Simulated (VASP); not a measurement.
Here is a VASP 6.6.1 calculation.

The input POSCAR:

```
Ti
1.0
    0.0000000000      2.0300000000      1.9538750000
    2.0300000000      0.0000000000      1.9538750000
    2.0300000000      2.0300000000      0.0000000000
Ti
1
Direct
    0.0000000000      0.0000000000      0.0000000000
```

File INCAR.step1:

```
  PREC = Accurate
  ENCUT = 520
  ISMEAR = 0
  SIGMA = 0.15
  LREAL = F
  LASPH = T
  NELM = 80
  NBANDS = 12
  GGA = PE
  ALGO = Normal
  EDIFF = 1E-4
  LWAVE = T
  LCHARG = F
```

The input INCAR.step2:

```
  PREC = Accurate
  ENCUT = 520
  EDIFF = 1E-6
  ISMEAR = 0
  SIGMA = 0.15
  LREAL = F
  LASPH = T
  NELM = 80
  ALGO = Normal
  ISIF = 2
  LWAVE = F
  LCHARG = F
  METAGGA = R2SCAN
  LMIXTAU = T
  NBANDS = 12
  ISTART = 1
```

The input KPOINTS:

```
Automatic mesh
0
Gamma
  20 20 20
```

Potentials or basis: VASP PAW PBE potentials, release 64 (Ti_sv).

Command:

```bash
$ cat potpaw_PBE.64/Ti_sv/POTCAR > POTCAR
$ cp INCAR.step1 INCAR
$ mpirun -np 1 vasp_std > vasp.out
$ cp INCAR.step2 INCAR
$ mpirun -np 1 vasp_std > vasp.out
```

(1) Predict the pressure.

(2) Predict the band gap on the k mesh.

Answers

(1) 9.9 GPa.

(2) zero (bands 6 and 7 overlap by 1.54 eV).

Caveat: the cell differs from its parent crystal (strain -0.0375 x Voigt [0, 0, 1, 0, 0, 0]); the cell stands under pressure; the PAW data sets were made with another functional, which shifts forces and pressure a little.

The r2SCAN single point behind this needed 3.8 min of wall time on one MPI rank of Intel Xeon Platinum 8488C (Sapphire Rapids). The host was shared with other jobs, which can slow a run.
